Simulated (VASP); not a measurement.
A run of VASP 6.6.1:

File INCAR:

```
SYSTEM = InB8
PREC = Accurate
ENCUT = 500
EDIFF = 1E-6
ISMEAR = 0
SIGMA = 0.1
LREAL = .False.
LASPH = .True.
NELM = 120
ALGO = Normal
ISIF = 2
LWAVE = .False.
LCHARG = .False.
GGA = PE
NBANDS = 28
GGA_COMPAT = .False.
```

File KPOINTS:

```
regular mesh
0
Gamma
  8 8 8
  0 0 0
```

POSCAR

```
InB8
1.0
    4.4947016178      0.0000000000      0.0000000000
    0.0000000000      4.4947016178      0.0000000000
    0.0000000000      0.0000000000      4.4947016178
In B
1 8
Direct
    0.5000000000      0.5000000000      0.5000000000
    0.2192113548      0.2192113548      0.2192113548
    0.7807886452      0.7807886452      0.2192113548
    0.7807886452      0.2192113548      0.7807886452
    0.2192113548      0.7807886452      0.7807886452
    0.0000000000      0.0000000000      0.0000000000
    0.0000000000      0.5000000000      0.5000000000
    0.5000000000      0.0000000000      0.5000000000
    0.5000000000      0.5000000000      0.0000000000
```

Potentials or basis: VASP PAW PBE potentials, release 64 (In_d, B).

The run is started by

```console
$ cat potpaw_PBE.64/In_d/POTCAR potpaw_PBE.64/B/POTCAR > POTCAR
$ mpirun -np 1 vasp_std > vasp.out
```

Hardware: 1 thread of Intel Xeon 8481C (shared host).

Problem. How long does it take, and how much memory?

Solution. Run time: 2 min on 1 thread of Intel Xeon 8481C, with other jobs on the host, peak memory 0.24 GiB. Counts: scf iterations 14, k points 35.
